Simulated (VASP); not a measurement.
ZrC:

```
Zr C
1.0
     0.00000    2.33500    2.33500
     2.33500    0.00000    2.33500
     2.33500    2.33500    0.00000
Zr C
1 1
Direct
  0.00000 0.00000 0.00000
  0.50000 0.50000 0.50000
```

```yaml
Program: VASP 6.6.1
Task: relaxation of cell and atoms
Functional: LDA
Potentials_or_basis: VASP PAW LDA potentials, release 64 (Zr_sv, C)
Cutoff: 600 eV
k_mesh: 16 × 16 × 16
Occupations: gaussian, width 0.1 eV
Spin: no spin polarisation
```

At the start: pressure -3.9 GPa; volume 12.73 Å³/atom.

Problem. How do energy, volume and symmetry change on relaxing?

Solution. Over 6 steps the energy falls by 2.5 meV/atom and the volume is 12.53 Å³/atom (-1.6 %); space group Fm-3m (No. 225, to 0.1 Å) before and after.

Step by step:
```tsv
step	energy change (eV)	largest force (eV/Å)	pressure (GPa)	volume (Å³)
1	0.0000	0.0000	-3.86	25.46
2	0.0110	0.0000	7.44	24.35
3	-0.0050	0.0000	-0.03	25.06
4	-0.0050	0.0000	0.04	25.05
5	-0.0050	0.0000	-0.06	25.06
6	-0.0050	0.0000	0.00	25.05
```

Final structure:
```cif
data_structure
_symmetry_space_group_name_H-M 'P 1'
_symmetry_Int_Tables_number 1
_cell_length_a 3.2844
_cell_length_b 3.2844
_cell_length_c 3.2844
_cell_angle_alpha 60.000
_cell_angle_beta 60.000
_cell_angle_gamma 60.000
_cell_volume 25.05
loop_
_atom_site_label
_atom_site_type_symbol
_atom_site_fract_x
_atom_site_fract_y
_atom_site_fract_z
_atom_site_occupancy
Zr1 Zr 0.00000 0.00000 0.00000 1
C1 C 0.50000 0.50000 0.50000 1
```

Time and hardware: the LDA cell relaxation behind this (2 atoms in its input) needed 2.6 min on one MPI rank of Intel Xeon 8481C. Launch command: `mpirun -np 1 vasp_std > vasp.out`. The host was shared with other jobs.
